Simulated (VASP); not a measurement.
Here is a VASP 6.6.1 calculation.

File INCAR:

```
SYSTEM = LuH3
PREC = Accurate ; ENCUT = 520
EDIFF = 1E-6 ; ISMEAR = 0
SIGMA = 0.02 ; LREAL = .False.
LASPH = .True. ; NELM = 100
ALGO = Normal ; ISIF = 2
LWAVE = .False. ; LCHARG = .True.
GGA = PS ; LELF = .True.
LVHAR = .True. ; NBANDS = 22
```

The input KPOINTS:

```
regular mesh
0
Gamma
  8 8 9
  0 0 0
```

Contents of POSCAR:

```
LuH3
1.0
   -1.7052574649      1.7052574649      2.5917218762
    1.7052574649     -1.7052574649      2.5917218762
    1.7052574649      1.7052574649     -2.5917218762
Lu H
1 3
Direct
    0.0000000000      0.0000000000      0.0000000000
    0.7500000000      0.2500000000      0.5000000000
    0.2500000000      0.7500000000      0.5000000000
    0.5000000000      0.5000000000      0.0000000000
```

Potentials or basis: VASP PAW PBE potentials, release 64 (Lu, H).

Command:

```console
$ cat potpaw_PBE.64/Lu/POTCAR potpaw_PBE.64/H/POTCAR > POTCAR
$ mpirun -np 1 vasp_std > vasp.out
```

(1) Predict the band gap on the k mesh.

(2) Predict the pressure.

Results:

(1) zero (bands 14 and 15 overlap by 0.59 eV).

(2) 0.2 GPa.

Caveat: the PAW data sets were made with another functional, which shifts forces and pressure a little; spin-orbit coupling is left out, which moves the levels of the heavy elements.

The PBEsol single point behind this (4 atoms in its input) needed 62 s of wall time on one MPI rank of Intel Xeon 6975P-C (Granite Rapids). The host was shared, so the time is rough.
